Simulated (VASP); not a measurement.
Here is a VASP 6.6.1 calculation.

INCAR

```
SYSTEM = NaCl
PREC     = Accurate       ! precision mode
ENCUT    = 500            ! plane-wave cutoff, eV
EDIFF    = 1E-6           ! SCF threshold, eV
ISMEAR   = 0              ! smearing method
SIGMA    = 0.01           ! smearing width, eV
LREAL    = .FALSE.        ! projectors in reciprocal space
LASPH    = .TRUE.         ! aspherical terms in the spheres
NELM     = 120            ! most SCF steps
ALGO     = Normal         ! electronic algorithm
ISIF     = 2              ! what is computed and relaxed
LWAVE    = .FALSE.        ! write WAVECAR
LCHARG   = .FALSE.        ! write CHGCAR
NBANDS   = 14             ! bands
GGA_COMPAT= .FALSE.
```

Contents of KPOINTS:

```
regular mesh
0
G
  8 8 8
  0 0 0
```

The input POSCAR:

```
NaCl
1.0
    0.0000000000      2.7321936073      2.7321936073
    2.7321936073      0.0000000000      2.7321936073
    2.7321936073      2.7321936073      0.0000000000
Na Cl
1 1
Direct
    0.0018300314      0.0018300314      0.0018300314
    0.5000000000      0.5000000000      0.5000000000
```

Potentials or basis: VASP PAW LDA potentials, release 64 (Na_pv, Cl).

Launch:

```bash
$ cat potpaw_LDA.64/Na_pv/POTCAR potpaw_LDA.64/Cl/POTCAR > POTCAR
$ mpirun -np 1 vasp_std > vasp.out
```

Problem. Predict the largest force.

Solution. 0.032 eV/Å.

Problem. Predict the pressure.

Solution. 0.0 GPa.

Problem. Predict the band gap on the k mesh.

Solution. 5.08 eV.

Forces in eV/Å, atoms in the order of the input:
```
Na  -0.018 -0.018 -0.018
Cl   0.018  0.018  0.018
```

Caveat: the cell differs from its parent crystal (0.01, 0.01] A).

Time and hardware: the LDA single point behind this (2 atoms in its input) took 13 s of wall time on one MPI rank of Intel Xeon (Emerald Rapids). The host was shared with other jobs, which can slow a run.
